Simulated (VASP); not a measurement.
# SnO (Romarchite) (P4/nmm) in VASP: notebook, part 2 of 2

VASP 6.6.1.

## 3. Single point, PBE+D3(BJ)

This run uses another cell than the first one, of 17.46 Å³/atom, 0.997 times its volume.

INCAR

```
  ALGO = Normal
  EDIFF = 1E-7
  ENCUT = 520
  GGA = PE
  ISIF = 2
  ISMEAR = 0
  IVDW = 12
  LASPH = True
  LCHARG = False
  LREAL = False
  LWAVE = False
  NBANDS = 28
  NELM = 80
  PREC = Accurate
  SIGMA = 0.05
```

KPOINTS

```
k-points
0
Gamma
  10 10 8
```

POSCAR

```
SnO
1.0
    3.7986000000      0.0000000000      0.0000000000
    0.0000000000      3.7986000000      0.0000000000
    0.0000000000      0.0000000000      4.8408000000
Sn O
2 2
Direct
    0.5000000000      0.0000000000      0.2424505333
    0.0000000000      0.5000000000      0.7575494667
    0.0000000000      0.0000000000      0.0000000000
    0.5000000000      0.5000000000      0.0000000000
```

Potentials or basis: VASP PAW PBE potentials, release 64 (Sn_d, O).

Command:

```sh
$ cat potpaw_PBE.64/Sn_d/POTCAR potpaw_PBE.64/O/POTCAR > POTCAR
$ mpirun -np 1 vasp_std > vasp.out
```

OUTCAR:

```text
EDIFF = 1E-7
   ENCUT = 520
   GGA = PE
   ISIF = 2
   ISMEAR = 0
   IVDW = 12
   LASPH = True
   LREAL = False
   NELM = 80
   PREC = Accurate
 IVDW          = 12

 ion  position               nearest neighbor table
   1  0.500  0.000  0.242-   3 2.23   4 2.23   4 2.23   3 2.23   2 3.57   2 3.57   2 3.57   2 3.57
                             2 3.66   2 3.66   2 3.66   2 3.66
   2  0.000  0.500  0.758-   3 2.23   4 2.23   3 2.23   4 2.23   1 3.57   1 3.57   1 3.57   1 3.57
                             1 3.66   1 3.66   1 3.66   1 3.66
   3  0.000  0.000  0.000-   1 2.23   2 2.23   2 2.23   1 2.23
   4  0.500  0.500  0.000-   1 2.23   2 2.23   1 2.23   2 2.23

  LATTYP: Found a simple tetragonal cell.
 ALAT       =     3.7986000000
 C/A-ratio  =     1.2743642395

  Lattice vectors:

 A1 = (   3.7986000000,   0.0000000000,   0.0000000000)
 A2 = (   0.0000000000,   3.7986000000,   0.0000000000)
 A3 = (   0.0000000000,   0.0000000000,   4.8408000000)

Analysis of symmetry for initial positions (statically):
=====================================================================
 Subroutine PRICEL returns:
 Original cell was already a primitive cell.

 Routine SETGRP: Setting up the symmetry group for a
 simple tetragonal supercell.

 Subroutine GETGRP returns: Found 16 space group operations
 (whereof  8 operations were pure point group operations)
 out of a pool of 16 trial point group operations.

The static configuration has the point symmetry D_2d.
 The point group associated with its full space group is D_4h.

Analysis of symmetry for dynamics (positions and initial velocities):
=====================================================================
 Subroutine PRICEL returns:
 Original cell was already a primitive cell.

 Routine SETGRP: Setting up the symmetry group for a
 simple tetragonal supercell.

 Subroutine GETGRP returns: Found 16 space group operations
 (whereof  8 operations were pure point group operations)
 out of a pool of 16 trial point group operations.

The dynamic configuration has the point symmetry D_2d.
 The point group associated with its full space group is D_4h.

 Subroutine INISYM returns: Found 16 space group operations
 (whereof  8 operations are pure point group operations),
 and found     1 'primitive' translations

----------------------------------------------------------------------------------------

                                     Primitive cell

  volume of cell :      69.8497

  direct lattice vectors                    reciprocal lattice vectors
     3.798600000  0.000000000  0.000000000     0.263254883  0.000000000  0.000000000
     0.000000000  3.798600000  0.000000000     0.000000000  0.263254883  0.000000000
     0.000000000  0.000000000  4.840800000     0.000000000  0.000000000  0.206577425

  length of vectors
     3.798600000  3.798600000  4.840800000     0.263254883  0.263254883  0.206577425

  position of ions in fractional coordinates (direct lattice)
     0.500000000  0.000000000  0.242450533
     0.000000000  0.500000000  0.757549467
     0.000000000  0.000000000  0.000000000
     0.500000000  0.500000000  0.000000000

  ion indices of the primitive-cell ions
   primitive index   ion index
[... 28 lines left out ...]

 Found    105 irreducible k-points:

 Following reciprocal coordinates:
            Coordinates               Weight
  0.000000  0.000000  0.000000      1.000000
  0.100000  0.000000  0.000000      4.000000
  0.200000  0.000000  0.000000      4.000000
  0.300000  0.000000  0.000000      4.000000
  0.400000  0.000000  0.000000      4.000000
  0.500000  0.000000  0.000000      2.000000
[... 16 lines left out ...]
  0.100000  0.000000  0.125000      8.000000
  0.200000  0.000000  0.125000      8.000000
 [... further k-points ...]
   k-points           NKPTS =    105   k-points in BZ     NKDIM =    105   number of bands    NBANDS=     28
   number of dos      NEDOS =    301   number of ions     NIONS =      4
   total plane-waves  NPLWV =  28224
   dimension x,y,z NGX =    28 NGY =   28 NGZ =   36
   dimension x,y,z NGXF=    56 NGYF=   56 NGZF=   72
   ions per type =               2   2
   NGX,Y,Z   is equivalent  to a cutoff of  12.25, 12.25, 12.36 a.u.
   NGXF,Y,Z  is equivalent  to a cutoff of  24.51, 24.51, 24.73 a.u.
 SYSTEM =  unknown system
   PREC   = accura    normal or accurate (medium, high low for compatibility)
   ISTART =      0    job   : 0-new  1-cont  2-samecut
   ICHARG =      2    charge: 1-file 2-atom 10-const
   ISPIN  =      1    spin polarized calculation?
   LNONCOLLINEAR =      F non collinear calculations
   LSORBIT =      F    spin-orbit coupling
   LASPH  =      T    aspherical Exc in radial PAW
   ENCUT  =  520.0 eV  38.22 Ry    6.18 a.u.   7.06  7.06  9.00*2*pi/ulx,y,z
   NELM   =     80;   NELMIN=  2; NELMDL= -5     # of ELM steps
   EDIFF  = 0.1E-06   stopping-criterion for ELM
   LREAL  =      F    real-space projection
   EDIFFG = 0.1E-05   stopping-criterion for IOM
   NSW    =      0    number of steps for IOM
   IBRION =     -1    ionic relax: 0-MD 1-quasi-New 2-CG
   NFREE  =      0    steps in history (QN), initial steepest desc. (CG)
   ISIF   =      2    stress and relaxation
   ISYM   =      2    0-nonsym 1-usesym 2-fastsym
   POTIM  = 0.5000    time-step for ionic-motion
   TEBEG  =    0.0;   TEEND  =   0.0 temperature during run
   PSTRESS=    0.0 pullay stress
   NELECT =      40.0000    total number of electrons
   NUPDOWN=      -1.0000    fix difference up-down
   EMIN   =  10.00;   EMAX   =-10.00  energy-range for DOS
   EFERMI =   0.00;   METHOD = LEGACY
   ISMEAR =     0;   SIGMA  =   0.05  broadening in eV -4-tet -1-fermi 0-gaus
   EFERMI_NEDOS =   21; number of points for ismear=-14 and -15
   IALGO  =     38    algorithm
   IMIX   =      4    mixing-type and parameters
     AMIX     =   0.40;   BMIX     =  1.00
     AMIX_MAG =   1.60;   BMIX_MAG =  1.00
  volume/ion in A,a.u.               =      17.46       117.84
  Fermi-wavevector in a.u.,A,eV,Ry     =   1.359482  2.569048 25.146163  1.848191
  Thomas-Fermi vector in A             =   2.486226
   LORBIT       =      0    0 simple, 1 ext, 2 COOP (PROOUT), +10 PAW based schemes
   GGA     = PE    functional components
   LHFCALC =     F    Hartree Fock is set to
   AEXX    =    0.0000 exact exchange contribution
   IVDW    =    12    specifies the selected vdW correction
   LEPSILON=     F    determine dielectric tensor
   LRPA    =     F    only Hartree local field effects (RPA)
 non-spin polarized calculation
 Gauss-broadening in eV      SIGMA  =   0.05
  energy-cutoff  :      520.00
  volume of cell :       69.85
 maximum number of plane-waves:      1904
   NGX = 15   NGY = 15   NGZ = 19

 number of electron      39.9999990 magnetization

 Free energy of the ion-electron system (eV)
  ---------------------------------------------------
  ext. energy  EPLUGINS =         0.00000000
  ---------------------------------------------------
  free energy    TOTEN  =       -22.67709496 eV

  energy without entropy =      -22.67687653  energy(sigma->0) =      -22.67698575

 E-fermi :   7.2706     XC(G=0): -10.2841

 val. band max:        7.2659547687   @ k =   0.0000   0.0000   0.0000
 cond. band min:       7.3902810512   @ k =   0.5000   0.5000   0.1250
 fundamental gap:      0.1243262826
 Fermi energy:         7.2706312720

 k-point     1 :       0.0000    0.0000    0.0000
  band No.  band energies     occupation
      1     -14.8000      2.00000
      2     -14.3941      2.00000
      3     -14.3901      2.00000
      4     -14.3901      2.00000
      5     -14.3519      2.00000
      6     -14.3385      2.00000
[... 733 lines left out ...]
     27      14.3336      0.00000
     28      16.6987      0.00000

 [... further k-points ...]

------------------------ aborting loop because EDIFF is reached ----------------------------------------

 Edisp (eV)   -0.94219

 E8    (eV) :    -0.4087

  FORCE on cell =-STRESS in cart. coord.  units (eV):
  Direction    XX          YY          ZZ          XY          YZ          ZX
  --------------------------------------------------------------------------------------
  -------------------------------------------------------------------------------------
  Total       0.79038     0.79038    -0.05737     0.00000     0.00000     0.00000
  in kB      18.12933    18.12933    -1.31597     0.00000     0.00000     0.00000
  external pressure =       11.65 kB  Pullay stress =        0.00 kB

 VOLUME and BASIS-vectors are now :
 -----------------------------------------------------------------------------
  energy-cutoff  :      520.00
  volume of cell :       69.85
      direct lattice vectors                 reciprocal lattice vectors
     3.798600000  0.000000000  0.000000000     0.263254883  0.000000000  0.000000000
     0.000000000  3.798600000  0.000000000     0.000000000  0.263254883  0.000000000
     0.000000000  0.000000000  4.840800000     0.000000000  0.000000000  0.206577425

 POSITION                                       TOTAL-FORCE (eV/Angst)
 -----------------------------------------------------------------------------------
      1.89930      0.00000      1.17365         0.000000      0.000000      0.082770
      0.00000      1.89930      3.66715         0.000000      0.000000     -0.082770
      0.00000      0.00000      0.00000         0.000000     -0.000000      0.000000
      1.89930      1.89930      0.00000         0.000000      0.000000      0.000000
 -----------------------------------------------------------------------------------
    total drift:                                0.000000      0.000000      0.000000

  FREE ENERGIE OF THE ION-ELECTRON SYSTEM (eV)
  ---------------------------------------------------
  free  energy   TOTEN  =       -23.6192869068 eV

  energy  without entropy=      -23.6190684743  energy(sigma->0) =      -23.61917769
```

OSZICAR:

```text
N       E                     dE             d eps       ncg     rms          rms(c)
DAV:   1     0.417275462835E+03    0.41728E+03   -0.19798E+04  6096   0.218E+03
DAV:   2     0.362451665213E+02   -0.38103E+03   -0.36509E+03  6136   0.547E+02
DAV:   3    -0.235276244889E+02   -0.59773E+02   -0.58658E+02  6740   0.180E+02
DAV:   4    -0.263265298608E+02   -0.27989E+01   -0.27860E+01  6632   0.418E+01
DAV:   5    -0.263945897571E+02   -0.68060E-01   -0.68052E-01  6428   0.702E+00    0.117E+01
DAV:   6    -0.227046647784E+02    0.36899E+01   -0.16690E+01  9488   0.451E+01    0.496E+00
DAV:   7    -0.226966775673E+02    0.79872E-02   -0.20648E+00  6952   0.863E+00    0.248E+00
DAV:   8    -0.226836367245E+02    0.13041E-01   -0.28090E-01  7392   0.357E+00    0.805E-01
DAV:   9    -0.226761710237E+02    0.74657E-02   -0.45059E-02  9456   0.220E+00    0.234E-01
DAV:  10    -0.226774106366E+02   -0.12396E-02   -0.70482E-03  7868   0.763E-01    0.138E-01
DAV:  11    -0.226770690925E+02    0.34154E-03   -0.18983E-03  8944   0.405E-01    0.202E-02
DAV:  12    -0.226771000508E+02   -0.30958E-04   -0.24795E-04  6044   0.917E-02    0.297E-02
DAV:  13    -0.226770952343E+02    0.48165E-05   -0.25526E-05  7888   0.447E-02    0.446E-03
DAV:  14    -0.226770949096E+02    0.32468E-06   -0.32174E-06  7220   0.108E-02    0.300E-03
DAV:  15    -0.226770949618E+02   -0.52226E-07   -0.87825E-08  4592   0.238E-03
   1 F= -.23619287E+02 E0= -.23619178E+02  d E =-.218432E-03
```

stdout:

```text
POSCAR found type information on POSCAR SnO
 POSCAR found :  2 types and       4 ions
 scaLAPACK will be used
 LDA part: xc-table for (Slater+PW92), standard interpolation
 POSCAR, INCAR and KPOINTS ok, starting setup
 FFT: planning ... GRIDC
 FFT: planning ... GRID_SOFT
 FFT: planning ... GRID
 WAVECAR not read
 entering main loop
```

It took 2.3 min on 1 thread of AMD EPYC 7R43 (Zen 3), shared host; peak memory 0.26 GiB.

What came out:

- Free energy: -23.6193 eV
- Pressure: 1.2 GPa
- Largest force: 0.083 eV/Å
- Band gap on the k mesh: zero (band 20 reaches 7.27 eV, above the bottom of band 21 at 7.15 eV)
- Dispersion energy per atom: -0.236 eV

Forces on the atoms (eV/Å):
```
Sn   0.000  0.000  0.083
Sn   0.000  0.000 -0.083
O    0.000  0.000  0.000
O    0.000  0.000  0.000
```

Caveat: spin-orbit coupling is left out, which moves the levels of the heavy elements; pairwise dispersion overbinds metals, which lowers pressure and volume.

## 4. Relaxation of cell and atoms, PBE+D3(BJ)

This run uses another cell than the first one, of 17.46 Å³/atom, 0.997 times its volume.

INCAR

```
PREC = Accurate
ENCUT = 600
EDIFF = 1E-6
ISMEAR = 0
SIGMA = 0.05
LREAL = F
LASPH = T
NELM = 60
ALGO = Normal
ISIF = 3
LWAVE = F
LCHARG = F
GGA = PE
IVDW = 12
IBRION = 2
NSW = 80
EDIFFG = -0.01
```

KPOINTS

```
regular mesh
0
Gamma
  10 10 8
```

POSCAR, as its differences from that of step 3:

```diff
@@ -8,4 +8,4 @@
 Direct
-    0.5000000000      0.0000000000      0.2424505333
-    0.0000000000      0.5000000000      0.7575494667
+    0.5000000000      0.0000000000      0.2369000000
+    0.0000000000      0.5000000000      0.7631000000
     0.0000000000      0.0000000000      0.0000000000
```

Potentials or basis: VASP PAW PBE potentials, release 64 (Sn_d, O).

Command:

```sh
$ cat potpaw_PBE.64/Sn_d/POTCAR potpaw_PBE.64/O/POTCAR > POTCAR
$ mpirun -np 1 vasp_std > vasp.out
```

OUTCAR:

```text
PREC = Accurate
   ENCUT = 600
   EDIFF = 1E-6
   ISMEAR = 0
   LREAL = F
   LASPH = T
   NELM = 60
   ISIF = 3
   GGA = PE
   IVDW = 12
   IBRION = 2
   NSW = 80
   EDIFFG = -0.01
 IVDW          = 12

 ion  position               nearest neighbor table
   1  0.500  0.000  0.237-   3 2.22   4 2.22   4 2.22   3 2.22   2 3.53   2 3.53   2 3.53   2 3.53
                             2 3.70   2 3.70   2 3.70   2 3.70
   2  0.000  0.500  0.763-   3 2.22   4 2.22   3 2.22   4 2.22   1 3.53   1 3.53   1 3.53   1 3.53
                             1 3.70   1 3.70   1 3.70   1 3.70
   3  0.000  0.000  0.000-   1 2.22   2 2.22   2 2.22   1 2.22
   4  0.500  0.500  0.000-   1 2.22   2 2.22   1 2.22   2 2.22

  LATTYP: Found a simple tetragonal cell.
 ALAT       =     3.7986000000
 C/A-ratio  =     1.2743642395

  Lattice vectors:

[... 312 lines left out ...]

 number of electron      40.0000009 magnetization

------------------------ aborting loop because EDIFF is reached ----------------------------------------
[... 79 lines left out ...]
--------------------------------------- Ionic step       12  -------------------------------------------

 number of electron      40.0000014 magnetization

 Free energy of the ion-electron system (eV)
  ---------------------------------------------------
  ext. energy  EPLUGINS =         0.00000000
  ---------------------------------------------------
  free energy    TOTEN  =       -22.68909419 eV

  energy without entropy =      -22.68885182  energy(sigma->0) =      -22.68897300

 E-fermi :   7.1670     XC(G=0): -10.3093

 val. band max:        7.1442142381   @ k =   0.1000   0.0000   0.0000
 cond. band min:       7.3545394101   @ k =   0.5000   0.5000   0.1250
 fundamental gap:      0.2103251721
 Fermi energy:         7.1670153349

 k-point     1 :       0.0000    0.0000    0.0000
  band No.  band energies     occupation
      1     -14.7793      2.00000
      2     -14.3928      2.00000
      3     -14.3928      2.00000
      4     -14.3821      2.00000
      5     -14.3537      2.00000
      6     -14.3453      2.00000
[... 637 lines left out ...]
     23      11.4850      0.00000
     24      12.5551      0.00000

 [... further k-points ...]

------------------------ aborting loop because EDIFF is reached ----------------------------------------

 Edisp (eV)   -0.94435

 E8    (eV) :    -0.4098
[... 27 lines left out ...]
  FREE ENERGIE OF THE ION-ELECTRON SYSTEM (eV)
  ---------------------------------------------------
  free  energy   TOTEN  =       -23.6334406554 eV

  energy  without entropy=      -23.6331982823  energy(sigma->0) =      -23.63331947

 reached required accuracy - stopping structural energy minimisation
```

CONTCAR:

```text
SnO
   1.00000000000000
     3.8369791946384715    0.0000000000000000    0.0000000000000000
     0.0000000000000000    3.8369791946384715   -0.0000000000000000
     0.0000000000000000   -0.0000000000000000    4.7353700827229215
  Sn              O
     2     2
Direct
     0.5000000000000000    0.0000000000000000    0.2453107010762747
     0.0000000000000000    0.5000000000000000    0.7546892989237252
     0.0000000000000000    0.0000000000000000    0.0000000000000000
     0.5000000000000000    0.5000000000000000    0.0000000000000000

  0.00000000E+00  0.00000000E+00  0.00000000E+00
  0.00000000E+00  0.00000000E+00  0.00000000E+00
  0.00000000E+00  0.00000000E+00  0.00000000E+00
  0.00000000E+00  0.00000000E+00  0.00000000E+00
```

Run time: 22 min. Hardware: 1 thread of Intel Xeon 6975P-C, shared host; peak memory 0.34 GiB.

Results:

```yaml
Free_energy: -23.6334 eV
Relaxed_volume: 17.43 Å³/atom
Relaxed_cell: a = 3.837 Å, b = 3.837 Å, c = 4.735 Å, α = 90.00°, β = 90.00°, γ = 90.00°
Space_group_after_relaxing_to_0.05_Å: P4/nmm (No. 129)
Energy_gained_by_relaxing: 7.0 meV/atom
Ionic_steps: 12
Pressure_after_relaxing: 0.0 GPa
Band_gap_on_the_k_mesh: zero (band 20 reaches 7.14 eV, above the bottom of band 21 at 7.10 eV)
Dispersion_energy_per_atom: -0.236 eV
```

The path:
```tsv
step	energy change (eV)	largest force (eV/Å)	pressure (GPa)	volume (Å³)
1	0.0000	0.6014	2.84	69.85
2	0.0007	0.5045	-2.94	73.03
3	-0.0222	0.0347	-0.21	71.39
4	-0.0222	0.0462	-0.09	71.36
5	-0.0234	0.0557	-0.12	71.23
6	-0.0256	0.0848	-0.12	70.85
7	-0.0243	0.1392	-0.06	70.08
8	-0.0261	0.1069	-0.12	70.61
9	-0.0270	0.0460	-0.19	70.36
10	-0.0275	0.0317	-0.32	70.05
11	-0.0276	0.0245	0.25	69.47
12	-0.0278	0.0012	0.01	69.72
```

Final structure:
```
Sn O
1.0
     3.83698    0.00000    0.00000
     0.00000    3.83698    0.00000
     0.00000    0.00000    4.73537
Sn O
2 2
Direct
  0.50000 0.00000 0.24531
  0.00000 0.50000 0.75469
  0.00000 0.00000 0.00000
  0.50000 0.50000 0.00000
```

Caveat: spin-orbit coupling is left out, which moves the levels of the heavy elements; pairwise dispersion overbinds metals, which lowers pressure and volume.

## 5. Summary

```csv
task,cell,cutoff (eV),gap on the mesh (eV),pressure (GPa),largest force (eV/Å)
single point,"a = 3.837, b = 3.837, c = 4.760 Å, 4 atoms",520,-,0.2,0.08
single point,"a = 3.799, b = 3.799, c = 4.841 Å, 4 atoms",520,none,1.2,0.08
relaxation of cell and atoms,"relaxed from a = 3.799, b = 3.799, c = 4.841 Å, 4 atoms",600,none,0.0,-
```

Alike in all rows: level PBE+D3(BJ); potentials or basis VASP PAW PBE potentials, release 64 (Sn_d, O); no spin polarisation; k mesh 10 × 10 × 8; smearing gaussian 0.05 eV.

Caveats: spin-orbit coupling is left out, which moves the levels of the heavy elements; pairwise dispersion overbinds metals, which lowers pressure and volume.

Absolute energies hang on the potentials; compare differences alone.
